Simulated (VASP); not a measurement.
KGe3Pb:

```
K Ge Pb
1.0
     4.85490    0.00000    0.00000
     0.00000    4.85490    0.00000
     0.00000    0.00000    4.85490
K Ge Pb
1 3 1
Cartesian
  0.0000 0.0000 0.0000
  0.0000 2.4274 2.4274
  2.4274 0.0000 2.4274
  2.4274 2.4274 0.0000
  2.4274 2.4274 2.4274
```

```yaml
Program: VASP 6.6.1
Task: relaxation of cell and atoms
Functional: PBE
Potentials_or_basis: VASP PAW PBE potentials, release 64 (K_sv, Ge_d, Pb_d)
Cutoff: 600 eV
k_mesh: 4 × 4 × 4
Occupations: gaussian, width 0.1 eV
Spin: no spin polarisation
```

At the start: pressure 30.4 GPa; volume 22.89 Å³/atom.

Where does the relaxation end?

Over 4 steps the energy falls by 823.9 meV/atom and the volume is 35.84 Å³/atom (+56.6 %); space group Pm-3m (No. 221, to 0.1 Å) before and after.

Step by step:
| step | energy change (eV) | largest force (eV/Å) | pressure (GPa) | volume (Å³) |
| --- | --- | --- | --- | --- |
| 1 | 0.0000 | 0.0000 | 30.36 | 114.43 |
| 2 | -3.9179 | 0.0000 | -2.46 | 202.31 |
| 3 | -4.1142 | 0.0000 | 0.52 | 175.18 |
| 4 | -4.1196 | 0.0000 | -0.08 | 179.22 |

Final structure:
```cif
data_structure
_symmetry_space_group_name_H-M 'P 1'
_symmetry_Int_Tables_number 1
_cell_length_a 5.6381
_cell_length_b 5.6381
_cell_length_c 5.6381
_cell_angle_alpha 90.000
_cell_angle_beta 90.000
_cell_angle_gamma 90.000
_cell_volume 179.22
loop_
_atom_site_label
_atom_site_type_symbol
_atom_site_fract_x
_atom_site_fract_y
_atom_site_fract_z
_atom_site_occupancy
K1 K 0.00000 0.00000 0.00000 1
Ge1 Ge 0.00000 0.50000 0.50000 1
Ge2 Ge 0.50000 0.00000 0.50000 1
Ge3 Ge 0.50000 0.50000 0.00000 1
Pb1 Pb 0.50000 0.50000 0.50000 1
```

Caveat: the volume moved by over 15 % at a fixed basis, so the end points are rough; an odd number of electrons without spin polarisation forces a metal; a magnetic or distorted state may lie lower.

Time and hardware: the PBE cell relaxation behind this (5 atoms in its input) needed 4.3 min on one MPI rank of Intel Xeon Platinum 8259CL (Skylake/Cascade Lake). Launch command: `mpirun -np 1 vasp_std > vasp.out`. The host was shared with other jobs.
